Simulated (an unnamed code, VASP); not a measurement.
**Two plane-wave programs on Li3B4**

INCAR

```
PREC = Accurate
ENCUT = 600
EDIFF = 1E-6
ISMEAR = 0
SIGMA = 0.1
LREAL = False
LASPH = True
NELM = 100
ALGO = Normal
ISIF = 3
LWAVE = False
LCHARG = False
GGA = PE
IBRION = 2
NSW = 90
EDIFFG = -0.04
```

KPOINTS

```
regular mesh
0
Gamma
  6 6 6
```

File POSCAR:

```
Li3B4
1.0
   -2.1646466200      2.1646466200      3.2773259600
    2.1646466200     -2.1646466200      3.2773259600
    2.1646466200      2.1646466200     -3.2773259600
Li B
3 4
Direct
    0.6837102700      0.6837102700      0.0000000000
    0.3162897300      0.3162897300      0.0000000000
    0.0000000000      0.0000000000      0.0000000000
    0.7500000000      0.2500000000      0.5000000000
    0.2500000000      0.7500000000      0.5000000000
    0.5000000000      0.0000000000      0.5000000000
    0.0000000000      0.5000000000      0.5000000000
```

Input for the unnamed code:

```yaml
crystal:
  lattice:
    - [-2.16464662, 2.16464662, 3.27732596]
    - [2.16464662, -2.16464662, 3.27732596]
    - [2.16464662, 2.16464662, -3.27732596]
  atoms:
    - { symbol: Li, position: [0.68371027, 0.68371027, 0.0] }
    - { symbol: Li, position: [0.31628973, 0.31628973, 0.0] }
    - { symbol: Li, position: [0.0, 0.0, 0.0] }
    - { symbol: B, position: [0.75, 0.25, 0.5] }
    - { symbol: B, position: [0.25, 0.75, 0.5] }
    - { symbol: B, position: [0.5, 0.0, 0.5] }
    - { symbol: B, position: [0.0, 0.5, 0.5] }
basis:
  ecutwfc: 420
kpoints:
  mp_grid: { grid: [6, 6, 6] }
hamiltonian:
  xc: pbe
scf:
  occupations: { method: gaussian, width: 0.1 }
  lower_state_search: "off"
output:
  forces: true
  stress: true
  eigenvalues: true
relax:
  adjacent_minimum: "off"
  f_tol: 0.04
  max_steps: 70
  cell: { stress_tol: 0.4 }
```

Alike in both runs: task relaxation of cell and atoms; functional PBE; k mesh 6 × 6 × 6; occupations gaussian, width 0.1 eV; no spin polarisation.

```csv
,VASP,unnamed code
version,VASP 6.6.1,unnamed code
potentials or method,"VASP PAW PBE potentials, release 64 (Li_sv, B), cutoff 600 eV","scalar-relativistic, plane waves, PAW"
valence electrons in the cell,21,21
```

VASP gave:

```
gap on the k mesh at the Fermi level, each at its own relaxed structure (eV) : none
relaxed volume (Å³/atom)                                                     : 10.22
relaxed cell length with the largest relative difference (Å)                 : 4.621
```

Q: Which values does the unnamed code return?

A: gap on the k mesh at the Fermi level, each at its own relaxed structure (eV): none; relaxed volume (Å³/atom): 10.21; relaxed cell length with the largest relative difference (Å): 4.620.

A gap of «none» marks a metal or a gap that the smearing closes.

Noted on VASP's run: the cutoff is short for stress, so the pressure is rough; the volume moved by over 15 %.

Wall times: PBE cell relaxation in the unnamed code, 14 s on one thread of Arm Neoverse V2. Each time covers all that its run computed. The hosts were shared, and the unnamed code was a development build.
